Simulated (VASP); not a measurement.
A run of VASP 6.6.1 is set up as follows.

INCAR

```
SYSTEM = B16H3N17
PREC = Accurate
ENCUT = 520
EDIFF = 1E-6
ISMEAR = 0
SIGMA = 0.02
LREAL = Auto
LASPH = .True.
NELM = 120
ALGO = Normal
ISIF = 2
LWAVE = .False.
LCHARG = .False.
GGA = PE
NBANDS = 92
GGA_COMPAT = .False.
NELMDL = -8
```

KPOINTS

```
Automatic mesh
0
Gamma
  1 1 1
  0 0 0
```

Contents of POSCAR:

```
B16H3N17
1.0
   10.0400000000      0.0000000000      0.0000000000
   -5.0200000000      8.6948950000      0.0000000000
    0.0000000000      0.0000000000     12.0000000000
B N H
16 17 3
Direct
   -0.0076982820     -0.0051472046      0.0622563322
   -0.0077036443      0.2447753778      0.0622100291
   -0.0076315445      0.4948156320      0.0620133070
   -0.0076256087      0.7448712238      0.0620553100
    0.2424169925     -0.0051560521      0.0622198396
    0.2423389548      0.2448283482      0.0623794431
    0.2423922906      0.4948789625      0.0621734932
    0.2425779486      0.7449488874      0.0614538437
    0.4924035627     -0.0052966179      0.0619047106
    0.4923196001      0.2447447660      0.0623093191
    0.4923157938      0.4948743085      0.0623113039
    0.4923753195      0.7450184648      0.0618301777
    0.7421603604     -0.0052317454      0.0619708642
    0.7422430396      0.2446411262      0.0618302102
    0.7423043028      0.4948038830      0.0621155554
    0.7422542673      0.7449179782      0.0619458466
    0.1590154077      0.0781692352      0.0623635201
    0.1590135706      0.3281643631      0.0623289745
    0.1590063860      0.5781535792      0.0619005552
    0.1590084809      0.8281722562      0.0619563998
    0.4090290470      0.0781411677      0.0622484611
    0.4090098746      0.3281635992      0.0624193588
    0.4090243508      0.5782036215      0.0622406104
    0.4089685282      0.8281416391      0.0605673320
    0.6590268084      0.0781914784      0.0611996761
    0.6590017140      0.3281569316      0.0621234035
    0.6590001029      0.5781661111      0.0621785699
    0.6590159876      0.8281593387      0.0614435721
    0.9089857150      0.0781553634      0.0622396230
    0.9090068417      0.3281576772      0.0620457520
    0.9090062617      0.5781636098      0.0620285589
    0.9090060035      0.8281711022      0.0621258222
    0.5316925139      0.9027101362      0.3673612312
    0.5668698089      0.8320156700      0.4012401096
    0.5921951576      1.0056112882      0.4078155750
    0.4195012857      0.8584609935      0.3908590089
```

Potentials or basis: VASP PAW PBE potentials, release 64 (B, N, H).

The run is started by

```console
$ cat potpaw_PBE.64/B/POTCAR potpaw_PBE.64/N/POTCAR potpaw_PBE.64/H/POTCAR > POTCAR
$ mpirun -np 1 vasp_gam > vasp.out
```

(1) What does it give for the largest force?

(2) Predict the band gap on the k mesh.

## Answers

(1) 0.073 eV/Å.

(2) 4.91 eV.

Caveat: the k points lie up to 0.72 Å⁻¹ apart; there is no dipole correction, which matters where the two faces differ.

Cost: the PBE single point behind this (36 atoms in its input) took 11 min (wall time) on one MPI rank of Intel Xeon 8259CL. The host was shared with other jobs, which can slow a run.
